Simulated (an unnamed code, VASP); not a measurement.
# One calculation of HfO2, two programs

```
CELL_PARAMETERS angstrom
5.08032 0.00000 0.00000
0.00000 5.16487 0.00000
0.00000 0.00000 4.89088
ATOMIC_POSITIONS crystal
Hf 0.22259 0.78180 0.27207
Hf 0.72259 0.71820 0.72793
Hf 0.77741 0.21820 0.27207
Hf 0.27741 0.28180 0.72793
O 0.18682 0.16365 0.10453
O 0.68682 0.33635 0.89547
O 0.81318 0.83635 0.10453
O 0.31318 0.66365 0.89547
O 0.00000 0.50000 0.48905
O 0.50000 0.00000 0.51095
O 0.00000 0.00000 0.57562
O 0.50000 0.50000 0.42438
```

Alike in both runs: task relaxation of cell and atoms; functional RPBE; k mesh 5 × 5 × 6; occupations fermi-dirac, width 0.05 eV; no spin polarisation.

|  | VASP | unnamed code |
| --- | --- | --- |
| version | VASP 6.6.1 | unnamed code |
| potentials or method | VASP PAW PBE potentials, release 64 (Hf_pv, O) | unnamed-code PAW |
| plane-wave cutoff (eV) | 600 | 420 |
| valence electrons in the cell | 88 | 152 |

VASP gave:

| Item | Value |
| --- | --- |
| gap on the k mesh at the Fermi level, each at its own relaxed structure (eV) | 3.98 |
| relaxed volume (Å³/atom) | 11.36 |
| relaxed length of the cell vector where the two differ most in proportion (Å) | 5.124 |

Q: Which values does the unnamed code return?

A: gap on the k mesh at the Fermi level, each at its own relaxed structure (eV): 3.94; relaxed volume (Å³/atom): 11.54; relaxed length of the cell vector where the two differ most in proportion (Å): 5.161.

VASP's potentials were made for PBE, not for RPBE. VASP's potentials hold 88 valence electrons a cell and the unnamed code's 152, so a difference there can come from the potentials and not from the codes.

Neither program's run includes spin-orbit coupling. Noted on the unnamed code's run: odd divisions of the mesh miss points on the zone boundary, where band edges often lie, so the gap on the mesh can be too wide; the plane-wave basis is chosen anew once the cell has moved, so the energies of steps on either side of that aren't comparable.

Cost of the runs:

|  | VASP | unnamed code |
| --- | --- | --- |
| wall time | not given | 295 s |
| run on | 1 core | 4 threads |
| processor | Intel Xeon 6975P-C (Granite Rapids) | Arm Neoverse V2 |
| launch command | `mpirun -np 1 vasp_std > vasp.out` | `dft run input.yaml --threads 4 --pin off --max-ram 11264MiB --backend cpu --events-out ev --progress --plain --runs-dir out` |

Each time is that of a single run on a host shared with other jobs, which can slow it. The unnamed code's time covers its whole relaxation, of 20 steps. The unnamed code was a development build.
